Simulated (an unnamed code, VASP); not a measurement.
## Two plane-wave programs on Te2Mo

```xyz
6
Lattice="3.4971 0.0000 0.0000 -1.7486 3.0286 0.0000 0.0000 0.0000 13.7100" Properties=species:S:1:pos:R:3 pbc="T T T"
Te    0.0000    2.0191    1.6096
Te    0.9886    1.0095    8.4665
Te    1.7486    1.0095   12.1005
Te    0.0000    2.0191    5.2436
Mo    0.0000    2.0191   10.2835
Mo    1.7486    1.0095    3.4266
```

Alike in both runs: task single point; functional PBE; dispersion D3(BJ); k mesh 9 × 9 × 2; occupations gaussian, width 0.05 eV; no spin polarisation.

|  | VASP | unnamed code |
| --- | --- | --- |
| version | VASP 6.6.1 | unnamed code |
| potentials or method | VASP PAW PBE potentials, release 64 (Te, Mo_sv) | scalar-relativistic, plane waves, PAW |
| plane-wave cutoff (eV) | 500 | 499 |
| valence electrons in the cell | 52 | 92 |

The unnamed code gave:

| Property | Result |
| --- | --- |
| gap on the k mesh at the Fermi level (eV) | none |
| pressure (GPa) | 4.4 |
| traceless stress, the component that is largest in VASP (GPa) | -7.09 |
| rms of the force components (eV/Å) | 2.161 |

Which values does VASP return?

gap on the k mesh at the Fermi level (eV): none; pressure (GPa): 4.4; traceless stress, the component that is largest in VASP (GPa): -7.06; rms of the force components (eV/Å): 2.154.

Atom by atom the forces differ by 0.010 eV/Å (rms over components). A gap of «none» marks a metal or a gap that the smearing closes. VASP's potentials hold 52 valence electrons a cell and the unnamed code's 92, so a difference there can come from the potentials and not from the codes.

Neither program's run includes spin-orbit coupling.

Cost of the runs:

- unnamed code: 93 s of wall time on 2 threads of an Arm Neoverse N1, started by `dft run input.yaml --threads 2 --pin off --max-ram 4096MiB --backend cpu --events-out ev --progress --plain --runs-dir out`.

Each run was timed once on a shared host, so it is rough. A time includes anything else that the run computed. The unnamed code was a development build.
